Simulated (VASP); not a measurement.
# InP: relaxation of cell and atoms with r2SCAN+rVV10

InP:

```
In P
1.0
     0.00000    2.94500    2.94500
     2.94500    0.00000    2.94500
     2.94500    2.94500    0.00000
In P
1 1
Direct
  0.00000 0.00000 0.00000
  0.25000 0.25000 0.25000
```

```yaml
Program: VASP 6.6.1
Task: relaxation of cell and atoms
Functional: r2SCAN
Dispersion: rVV10
Potentials_or_basis: VASP PAW PBE potentials, release 64 (In_d, P)
Cutoff: 550 eV
k_mesh: 8 × 8 × 8
Occupations: gaussian, width 0.02 eV
Spin: no spin polarisation
Dipole_correction: no
Further_INCAR_settings: ALGO = Normal; EDIFF = 1e-07; IBRION = 2; EDIFFG = -0.002; NSW = 100; ISIF = 3
```

* Relaxed volume: 25.48 Å³/atom
* Relaxed cell: a = 4.161 Å, b = 4.161 Å, c = 4.161 Å, α = 60.00°, β = 60.00°, γ = 60.00°
* Space group after relaxing (to 0.1 Å): F-43m (No. 216)
* Energy gained by relaxing: 0.0 meV/atom
* Ionic steps: 4
* Pressure after relaxing: 0.0 GPa
* Band gap on the k mesh: 1.07 eV

Final structure:
```
CELL_PARAMETERS angstrom
0.00000 2.94254 2.94254
2.94254 0.00000 2.94254
2.94254 2.94254 0.00000
ATOMIC_POSITIONS crystal
In 0.00000 0.00000 0.00000
P 0.25000 0.25000 0.25000
```

Levels at points of the mesh, in eV from the valence-band top:
```csv
k point,band 6,band 7,band 8,band 9,band 10,band 11,band 12,band 13
"(0.00, 0.00, 0.00)",-11.92,0.00,0.00,0.00,1.07,4.42,4.42,4.42
"(0.50, 0.00, 0.00)",-10.15,-5.83,-0.99,-0.99,1.80,5.13,5.13,7.44
"(0.50, 0.50, 0.00)",-9.49,-5.83,-2.38,-2.38,1.96,2.51,9.75,10.22
```

Run time: 7.6 min on 1 thread of Intel(R) Xeon(R) Processor (Emerald Rapids), on a shared host, peak memory 0.33 GiB.

Caveat: the PAW data sets were made with another functional, which shifts forces and pressure a little; spin-orbit coupling is left out, which moves the levels of the heavy elements.
